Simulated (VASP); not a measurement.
Here is a VASP 6.6.1 calculation.

Contents of INCAR:

```
SYSTEM = Li3MoN2
  ALGO = Normal
  EDIFF = 1E-6
  ENCUT = 750
  GGA = PE
  GGA_COMPAT = .FALSE.
  ISIF = 2
  ISMEAR = 0
  ISPIN = 2
  LASPH = .TRUE.
  LCHARG = .TRUE.
  LELF = .TRUE.
  LMAXMIX = 4
  LORBIT = 11
  LREAL = .FALSE.
  LVHAR = .TRUE.
  LWAVE = .FALSE.
  MAGMOM = 0 0 0 1 0 0
  NBANDS = 30
  NELM = 200
  PREC = Accurate
  SIGMA = 0.15
```

KPOINTS

```
k-points
0
G
  3 3 3
  0 0 0
```

The input POSCAR:

```
Li3MoN2
1.0
    4.1564642861      0.0000000000      0.0000000000
   -2.0782321430      3.5996036617      0.0000000000
    0.0000000000      0.0000000000      3.2975650136
Li Mo N
3 1 2
Direct
    0.5000000000      0.5000000000      0.5000000000
    0.5000000000      0.0000000000      0.5000000000
    0.0000000000      0.5000000000      0.5000000000
    0.0000000000      0.0000000000      0.0000000000
    0.6666666667      0.3333333333      0.0000000000
    0.3333333333      0.6666666667      0.0000000000
```

Potentials or basis: VASP PAW PBE potentials, release 64 (Li_sv, Mo_sv, N).

Command:

```bash
$ cat potpaw_PBE.64/Li_sv/POTCAR potpaw_PBE.64/Mo_sv/POTCAR potpaw_PBE.64/N/POTCAR > POTCAR
$ mpirun -np 1 vasp_std > vasp.out
```

(1) Estimate the pressure.

(2) What does it give for the net moment?

## Answers

(1) -0.4 GPa.

(2) 0.00 μB per cell.

Caveat: the k points lie up to 0.64 Å⁻¹ apart.

Cost: the PBE single point behind this (6 atoms in its input) took 40 s (wall time) on one MPI rank of Intel Xeon 8481C. The host was shared, so the time is rough.
